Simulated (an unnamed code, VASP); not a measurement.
# Sc2Ta in VASP and in the unnamed code

```xyz
6
Lattice="-3.3211 3.3211 2.5938 3.3211 -3.3211 2.5938 3.3211 3.3211 -2.5938" Properties=species:S:1:pos:R:3 pbc="T T T"
Sc    4.3773    1.0562    0.0000
Sc    2.2649    1.0562    2.5938
Sc    1.0562    2.2649    0.0000
Sc   -1.0562    2.2649    2.5938
Ta    0.0000    0.0000    3.8907
Ta    0.0000    0.0000    1.2969
```

Change from the starting cell: species swapped into the Ta2Ni type (I4/mcm, No. 140).

Alike in both runs: task relaxation of cell and atoms; functional PBE; k mesh 4 × 4 × 4; occupations gaussian, width 0.1 eV; no spin polarisation.

|  | VASP | unnamed code |
| --- | --- | --- |
| version | VASP 6.6.1 | unnamed code |
| potentials or method | VASP PAW PBE potentials, release 64 (Sc_sv, Ta_pv), cutoff 600 eV | scalar-relativistic, plane waves, PAW |
| valence electrons in the cell | 66 | 70 |

```tsv
	VASP	unnamed code	unnamed code less VASP
gap on the k mesh at the Fermi level, each at its own relaxed structure (eV)	none	none	-
relaxed volume (Å³/atom)	22.83	22.90	+0.069
relaxed length of the cell vector where the two differ most in proportion (Å)	5.678	5.685	+0.0066
```

A gap of «none» marks a metal or a gap that the smearing closes. VASP's potentials hold 66 valence electrons a cell and the unnamed code's 70, so a difference there can come from the potentials and not from the codes.

The k mesh is coarse, so the values compare programs but aren't converged. Spin-orbit coupling is off throughout. Noted on VASP's run: the volume moved by over 15 %.

Run times:

|  | VASP | unnamed code |
| --- | --- | --- |
| wall time | not given | 27 s |
| run on | 1 core | 1 thread |
| processor | Intel Xeon Platinum 8559C (Emerald Rapids) | Intel Xeon at 2.7 GHz |
| launch command | `mpirun -np 1 vasp_std > vasp.out` | `dft run input.yaml --threads 1 --pin off --max-ram 2560MiB --backend cpu --events-out ev --progress --plain --runs-dir out` |

Each time is that of a single run on a host shared with other jobs, which can slow it. The unnamed code's time covers its whole relaxation, of 5 steps. The unnamed code was a development build.
